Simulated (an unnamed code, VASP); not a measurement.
**NaF in VASP and in the unnamed code**

```
Na F
1.0
     3.86806    0.00000    0.00000
    -1.93403    3.34984    0.00000
     0.00000    0.00000    4.55138
Na F
2 2
Cartesian
  0.0000 2.2332 -0.2845
  1.9340 1.1166 1.9912
  0.0000 2.2332 1.9912
  1.9340 1.1166 4.2669
```

Alike in both runs: task single point; functional r2SCAN; k mesh 12 × 12 × 6; no spin polarisation.

|  | VASP | unnamed code |
| --- | --- | --- |
| version | VASP 6.6.1 | unnamed code |
| potentials or method | VASP PAW PBE potentials, release 64 (Na_pv, F) | plane waves, PAW |
| plane-wave cutoff (eV) | 520 | 500 |
| occupations | gaussian, width 0.01 eV | fixed |
| valence electrons in the cell | 28 | 32 |

The unnamed code gave:

| Quantity | Value |
| --- | --- |
| gap on the k mesh at the Fermi level (eV) | 6.34 |
| pressure (GPa) | 0.0 |

**Question.** What did VASP give for the same quantities?

**Answer.** gap on the k mesh at the Fermi level (eV): 6.35; pressure (GPa): -0.5.

VASP's potentials were made for PBE, not for r2SCAN. VASP's potentials hold 28 valence electrons a cell and the unnamed code's 32, so a difference there can come from the potentials and not from the codes.

Time and hardware:

- unnamed code: 5.7 s of wall time on 2 threads of an Arm Neoverse V2, started by `dft run input.yaml --threads 2 --pin off --max-ram 2764MiB --backend cpu --events-out ev --progress --plain --runs-dir out`.

Each run was timed once on a host shared with other jobs, which can slow it. A run may also have computed things that aren't shown. The unnamed code was a development build.
